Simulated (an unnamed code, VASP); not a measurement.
## One calculation of Si, two programs

```
Si
1.0
     2.56376    0.00000    0.00000
    -1.28188    2.22028    0.00000
     0.00000    0.00000    8.51630
Si
4
Cartesian
  -1.2819 2.2203 0.0000
  -1.2819 2.2203 4.2582
  0.0000 1.4802 2.1291
  1.2819 0.7401 6.3872
```

Alike in both runs: task single point; functional r2SCAN; k mesh 15 × 15 × 4; occupations fermi-dirac, width 0.1 eV; no spin polarisation.

|  | VASP | unnamed code |
| --- | --- | --- |
| version | VASP 6.6.1 | unnamed code |
| potentials or method | VASP PAW PBE potentials, release 64 (Si) | plane waves (500 eV) with PAW, scalar-relativistic |
| plane-wave cutoff (eV) | 520 | 500 |
| valence electrons in the cell | 16 | 16 |

|  | VASP | unnamed code | unnamed code less VASP |
| --- | --- | --- | --- |
| pressure (GPa) | 15.3 | 15.3 | -0.06 |
| traceless stress, the component that is largest in VASP (GPa) | 1.98 | 1.96 | -0.017 |

VASP's potentials were made for PBE, not for r2SCAN. The functional is the same, so the differences come from potentials, cutoffs and numerics.

Cost of the runs:

- unnamed code: 11 s of wall time on 1 thread of an Intel Xeon Platinum 8259CL (Skylake/Cascade Lake), started by `dft run input.yaml --threads 1 --pin off --max-ram 3584MiB --backend cpu --events-out ev --progress --plain --runs-dir out`.

Each run was timed once on a shared host, so it is rough. A time includes anything else that the run computed. The unnamed code was a development build. These times show the scale of the cost.
